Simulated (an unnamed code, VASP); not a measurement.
## Au in VASP and in the unnamed code

```
Au
1.0
    -1.72356    1.72356    1.59098
     1.72356   -1.72356    1.59098
     1.72356    1.72356   -1.59098
Au
1
Direct
  0.00000 0.00000 0.00000
```

Change from the starting cell: strain +0.040 along x and y, -0.040 along z, atoms carried along.

Alike in both runs: task single point; functional r2SCAN; k mesh 24 × 24 × 24; occupations gaussian, width 0.15 eV; no spin polarisation.

|  | VASP | unnamed code |
| --- | --- | --- |
| version | VASP 6.6.1 | unnamed code |
| potentials or method | VASP PAW PBE potentials, release 64 (Au) | scalar-relativistic, plane waves, PAW |
| plane-wave cutoff (eV) | 520 | 500 |
| valence electrons in the cell | 11 | 19 |

|  | VASP | unnamed code | unnamed code less VASP |
| --- | --- | --- | --- |
| gap on the k mesh at the Fermi level (eV) | none | none | - |
| pressure (GPa) | -8.5 | -8.7 | -0.16 |
| traceless stress, the component that is largest in VASP (GPa) | -0.56 | -0.55 | +0.012 |

VASP's potentials were made for PBE, not for r2SCAN. A gap of «none» marks a metal or a gap that the smearing closes. The functional is the same, so the differences come from potentials, cutoffs and numerics. VASP's potentials hold 11 valence electrons a cell and the unnamed code's 19, so a difference there can come from the potentials and not from the codes.

Neither program's run includes spin-orbit coupling.

Cost of the runs:

|  | VASP | unnamed code |
| --- | --- | --- |
| wall time | not given | 11 s |
| run on | 1 core | 1 thread |
| processor | Intel Xeon 8259CL | AMD EPYC 9R45 (Zen 5) |
| launch command | `mpirun -np 1 vasp_std > vasp.out` | `dft run input.yaml --threads 1 --pin off --max-ram 2560MiB --backend cpu --events-out ev --progress --plain --runs-dir out` |

Each time is that of a single run on a shared host, so it is rough. A run may also have computed things that aren't shown. The unnamed code was a development build. These times show the scale of the cost.
